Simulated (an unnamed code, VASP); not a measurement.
**One calculation of LaB, two programs**

```
CELL_PARAMETERS angstrom
0.00000 3.37891 3.37891
3.37891 0.00000 3.37891
3.37891 3.37891 0.00000
ATOMIC_POSITIONS crystal
La 0.50000 0.50000 0.50000
La 0.75000 0.75000 0.75000
B 0.00000 0.00000 0.00000
B 0.25000 0.25000 0.25000
```

Change from the starting cell: species swapped into the NaTl type (Fd-3m, No. 227).

Alike in both runs: functional PBE; k mesh 12 × 12 × 12; occupations gaussian, width 0.1 eV; no spin polarisation.

The unnamed code relaxed the structure, and its values are those at the end. VASP's run is a single point on that final structure, the one shown.

```csv
,VASP,unnamed code
version,VASP 6.6.1,unnamed code
potentials or method,"VASP PAW PBE potentials, release 64 (La, B)","scalar-relativistic, plane waves, PAW"
plane-wave cutoff (eV),520,420
valence electrons in the cell,28,28
```

```tsv
	VASP	unnamed code	unnamed code less VASP
gap on the k mesh at the Fermi level (eV)	none	none	-
pressure (GPa)	-0.1	0.0	+0.07
```

A gap of «none» marks a metal or a gap that the smearing closes. The functional is the same, so the differences come from potentials, cutoffs and numerics.

Spin-orbit coupling is off throughout.

Run times:

|  | unnamed code | VASP |
| --- | --- | --- |
| wall time | 55 s | not given |
| run on | 1 thread | 1 core |
| processor | Arm Neoverse N1 | Intel Xeon Platinum 8259CL (Skylake/Cascade Lake) |
| launch command | `dft run input.yaml --threads 1 --pin off --max-ram 2560MiB --backend cpu --events-out ev --progress --plain --runs-dir out` | `mpirun -np 1 vasp_std > vasp.out` |

Each run was timed once on a shared host, so it is rough. The unnamed code's time covers its whole relaxation, of 4 steps. The unnamed code was a development build.
